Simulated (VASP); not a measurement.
# CsCl (Fm-3m) in VASP: notebook, part 2 of 2

VASP 6.6.1. The steps go on from the part before.

## 4. Single point, PBEsol, collinear spin, zero start

This run uses another cell than the first one, of 42.81 Å³/atom, 1.149 times its volume.

File INCAR:

```
ALGO = Normal ; EDIFF = 1E-6
ENCUT = 500 ; GGA = PS
GGA_COMPAT = F ; ISIF = 2
ISMEAR = 0 ; ISPIN = 2
LASPH = T ; LCHARG = F
LORBIT = 11 ; LREAL = F
LWAVE = F ; MAGMOM = 0 0
NBANDS = 19 ; NELM = 200
PREC = Accurate ; SIGMA = 0.1
```

File KPOINTS:

```
k-points
0
Gamma
  2 2 2
```

File POSCAR:

```
CsCl
1.0
    0.0000000000      3.4983496952      3.4983496952
    3.4983496952      0.0000000000      3.4983496952
    3.4983496952      3.4983496952      0.0000000000
Cs Cl
1 1
Direct
    0.0000000000      0.0000000000      0.0000000000
    0.5000000000      0.5000000000      0.5000000000
```

Potentials or basis: VASP PAW PBE potentials, release 64 (Cs_sv, Cl).

The run is started by

```sh
cat potpaw_PBE.64/Cs_sv/POTCAR potpaw_PBE.64/Cl/POTCAR > POTCAR
mpirun -np 1 vasp_std > vasp.out
```

OUTCAR:

```text
EDIFF = 1E-6
   ENCUT = 500
   GGA = PS
   ISIF = 2
   ISMEAR = 0
   ISPIN = 2
   LASPH = T
   LORBIT = 11
   LREAL = F
   NELM = 200
   PREC = Accurate

 ion  position               nearest neighbor table
   1  0.000  0.000  0.000-
   2  0.500  0.500  0.500-

  LATTYP: Found a face centered cubic cell.
 ALAT       =     6.9966993904

  Lattice vectors:

 A1 = (   0.0000000000,   3.4983496952,   3.4983496952)
 A2 = (   3.4983496952,   0.0000000000,   3.4983496952)
 A3 = (   3.4983496952,   3.4983496952,   0.0000000000)

Analysis of symmetry for initial positions (statically):
=====================================================================
 Subroutine PRICEL returns:
 Original cell was already a primitive cell.

 Routine SETGRP: Setting up the symmetry group for a
 face centered cubic supercell.

 Subroutine GETGRP returns: Found 48 space group operations
 (whereof 48 operations were pure point group operations)
 out of a pool of 48 trial point group operations.

The static configuration has the point symmetry O_h .

Analysis of symmetry for dynamics (positions and initial velocities):
=====================================================================
 Subroutine PRICEL returns:
 Original cell was already a primitive cell.

 Routine SETGRP: Setting up the symmetry group for a
 face centered cubic supercell.

 Subroutine GETGRP returns: Found 48 space group operations
 (whereof 48 operations were pure point group operations)
 out of a pool of 48 trial point group operations.

The dynamic configuration has the point symmetry O_h .

Analysis of structural, dynamic, and magnetic symmetry:
=====================================================================
 Subroutine PRICEL returns:
 Original cell was already a primitive cell.

 Routine SETGRP: Setting up the symmetry group for a
 face centered cubic supercell.

[... 127 lines left out ...]
  ext. energy  EPLUGINS =         0.00000000
  ---------------------------------------------------
  free energy    TOTEN  =        -6.84424668 eV

  energy without entropy =       -6.84424668  energy(sigma->0) =       -6.84424668

 E-fermi :  -1.0929     XC(G=0):  -7.3862

 val. band max:       -1.6037478017   @ k =   0.5000   0.5000   0.0000
 cond. band min:       3.1704939166   @ k =   0.0000   0.0000   0.0000
 fundamental gap:      4.7742417183
 Fermi energy:        -1.0929269322

 spin component 1

 k-point     1 :       0.0000    0.0000    0.0000
  band No.  band energies     occupation
      1     -20.5765      1.00000
      2     -13.4551      1.00000
      3      -7.2757      1.00000
      4      -7.2757      1.00000
      5      -7.2757      1.00000
      6      -1.6233      1.00000
[... 42 lines left out ...]
      5      -7.4458      1.00000
      6      -1.6171      1.00000
[... 11 lines left out ...]
     18      12.3339      0.00000
     19      12.3339      0.00000
 Fermi energy:        -1.0929269322

 spin component 2

 k-point     1 :       0.0000    0.0000    0.0000
  band No.  band energies     occupation
      1     -20.5765      1.00000
      2     -13.4551      1.00000
      3      -7.2757      1.00000
      4      -7.2757      1.00000
      5      -7.2757      1.00000
      6      -1.6233      1.00000
[... 43 lines left out ...]
      6      -1.6171      1.00000
[... 11 lines left out ...]
     18      12.3339      0.00000
     19      12.3339      0.00000

------------------------ aborting loop because EDIFF is reached ----------------------------------------

  FORCE on cell =-STRESS in cart. coord.  units (eV):
  Direction    XX          YY          ZZ          XY          YZ          ZX
  --------------------------------------------------------------------------------------
  -------------------------------------------------------------------------------------
  Total       -0.2359897     -0.2359897     -0.2359897      0.0000000      0.0000000     -0.0000000
  in kB       -4.4155422     -4.4155422     -4.4155422      0.0000000      0.0000000     -0.0000000
  external PRESSURE =      -4.4155422 kB  Pullay stress =       0.0000000 kB

 VOLUME and BASIS-vectors are now :
 -----------------------------------------------------------------------------
  energy-cutoff  :      500.00
  volume of cell :       85.63
      direct lattice vectors                 reciprocal lattice vectors
     0.000000000  3.498349695  3.498349695    -0.142924534  0.142924534  0.142924534
     3.498349695  0.000000000  3.498349695     0.142924534 -0.142924534  0.142924534
     3.498349695  3.498349695  0.000000000     0.142924534  0.142924534 -0.142924534

 POSITION                                       TOTAL-FORCE (eV/Angst)
 -----------------------------------------------------------------------------------
      0.00000      0.00000      0.00000        -0.000000      0.000000      0.000000
      3.49835      3.49835      3.49835         0.000000     -0.000000     -0.000000
 -----------------------------------------------------------------------------------
    total drift:                                0.000000      0.000000      0.000000

  FREE ENERGIE OF THE ION-ELECTRON SYSTEM (eV)
  ---------------------------------------------------
  free  energy   TOTEN  =        -6.8442466781 eV

  energy  without entropy=       -6.8442466781  energy(sigma->0) =       -6.84424668

 total charge

# of ion       s       p       d       tot
------------------------------------------
    1        1.844   4.700   0.027   6.571
    2        1.579   3.527   0.000   5.106
--------------------------------------------------
tot          3.423   8.227   0.027  11.677

 magnetization (x)

# of ion       s       p       d       tot
------------------------------------------
    1        0.000   0.000   0.000   0.000
    2        0.000  -0.000   0.000  -0.000
--------------------------------------------------
tot          0.000  -0.000   0.000  -0.000
```

It took 8.7 s on 1 thread of Intel Xeon 6975P-C (Granite Rapids), shared host; peak memory 0.22 GiB.

What came out:

```yaml
Free_energy: -6.8442 eV
Pressure: -0.4 GPa
Band_gap_on_the_k_mesh: 4.77 eV, indirect (least direct gap 4.79 eV)
Net_moment: 0.00 μB per cell
Valence_electrons_inside_the_program's_atomic_spheres: Cs 6.57; Cl 5.11
```

Caveat: the k points lie up to 0.78 Å⁻¹ apart; the PAW data sets were made with another functional, which shifts forces and pressure a little; spin-orbit coupling is left out, which moves the levels of the heavy elements.
